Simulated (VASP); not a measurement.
Write the native input for VASP 6.6.1 that does the following.

```yaml
Task: single point
Functional: PBE
Potentials_or_basis: VASP PAW PBE potentials, release 64 (Cd, F)
Cutoff: 600 eV
k_mesh: 6 × 6 × 6
Occupations: gaussian, width 0.05 eV
Spin: no spin polarisation
Dipole_correction: no
Further_INCAR_settings: ALGO = Normal; EDIFF = 1e-06; NBANDS = 20
```

The structure of CdF2 lies in POSCAR:

```
CdF2
1.0
    0.0000000000      2.7407538985      2.7407538985
    2.7407538985      0.0000000000      2.7407538985
    2.7407538985      2.7407538985      0.0000000000
Cd F
1 2
Direct
    0.0000000000      0.0000000000      0.0000000000
    0.2500000000      0.2500000000      0.2500000000
    0.7500000000      0.7500000000      0.7500000000
```

These files were run (other wordings do the same):

INCAR

```
ALGO = Normal
EDIFF = 1E-6
ENCUT = 600
GGA = PE
GGA_COMPAT = F
ISIF = 2
ISMEAR = 0
LASPH = T
LCHARG = F
LREAL = F
LWAVE = F
NBANDS = 20
NELM = 120
PREC = Accurate
SIGMA = 0.05
```

KPOINTS

```
k-points
0
Gamma
  6 6 6
```

Potentials or basis: VASP PAW PBE potentials, release 64 (Cd, F).

Launch:

```bash
$ cat potpaw_PBE.64/Cd/POTCAR potpaw_PBE.64/F/POTCAR > POTCAR
$ mpirun -np 1 vasp_std > vasp.out
```

Results of the run:

```json
{"Pressure": "0.4 GPa", "Band gap on the k mesh": "2.91 eV (least direct gap 3.45 eV)"}
```

Run time: 19 s on 1 thread of Intel Xeon 8481C (shared host), peak memory 0.18 GiB.
